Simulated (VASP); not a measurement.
A run of VASP 6.6.1:

File INCAR:

```
SYSTEM = HfSnO4
PREC = Accurate
ENCUT = 520
EDIFF = 1E-7
ISMEAR = 0
SIGMA = 0.1
LREAL = .FALSE.
LASPH = .TRUE.
NELM = 80
ALGO = Normal
ISIF = 2
LWAVE = .FALSE.
LCHARG = .FALSE.
GGA = PE
NBANDS = 33
```

Contents of KPOINTS:

```
regular mesh
0
G
  4 6 4
  0 0 0
```

The input POSCAR:

```
HfSnO4
1.0
    4.9602313400      0.0000000000      0.0000000000
    0.0000000000      3.3574749700      0.0000000000
    0.0000000000      0.0000000000      5.0416358400
Hf Sn O
1 1 4
Direct
    0.0000000000      0.0000000000      0.0000000000
    0.5000000000      0.5000000000      0.5000000000
    0.2918550100      0.0000000000      0.3210420000
    0.7918550100      0.5000000000      0.1789580000
    0.2081449900      0.5000000000      0.8210420000
    0.7081449900      0.0000000000      0.6789580000
```

Potentials or basis: VASP PAW PBE potentials, release 64 (Hf_pv, Sn_d, O).

Launch:

```console
$ cat potpaw_PBE.64/Hf_pv/POTCAR potpaw_PBE.64/Sn_d/POTCAR potpaw_PBE.64/O/POTCAR > POTCAR
$ mpirun -np 1 vasp_std > vasp.out
```

Hardware: 1 thread of AMD EPYC 9755 128-Core Processor, on a shared host.

Question: Estimate the wall time of this run.

Answer: Wall time 2.8 min on 1 thread of AMD EPYC 9755 128-Core Processor, with other jobs on the host, peak memory 0.23 GiB. Counts: scf iterations 17, k points 40.
